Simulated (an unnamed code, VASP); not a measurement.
V: VASP beside the unnamed code

```
CELL_PARAMETERS angstrom
-1.46312 1.46312 1.46312
1.46312 -1.46312 1.46312
1.46312 1.46312 -1.46312
ATOMIC_POSITIONS crystal
V 0.00000 0.00000 0.00000
```

Alike in both runs: task single point; functional LDA; k mesh 15 × 15 × 15; occupations fermi-dirac, width 0.05 eV; non-collinear spin, spin-orbit coupling.

|  | VASP | unnamed code |
| --- | --- | --- |
| version | VASP 6.6.1 | unnamed code |
| potentials or method | VASP PAW LDA potentials, release 64 (V_sv), cutoff 520 eV | plane waves (420 eV) with PAW, fully relativistic with spin-orbit coupling |
| valence electrons in the cell | 13 | 13 |

```csv
,VASP,unnamed code,unnamed code less VASP
net moment per atom (μB),0.00,0.00,-0.001
```

LDA's correlation is that of Perdew and Zunger in VASP and of Perdew and Wang (1992) in the unnamed code. The unnamed code's warnings: seeded moment not kept.
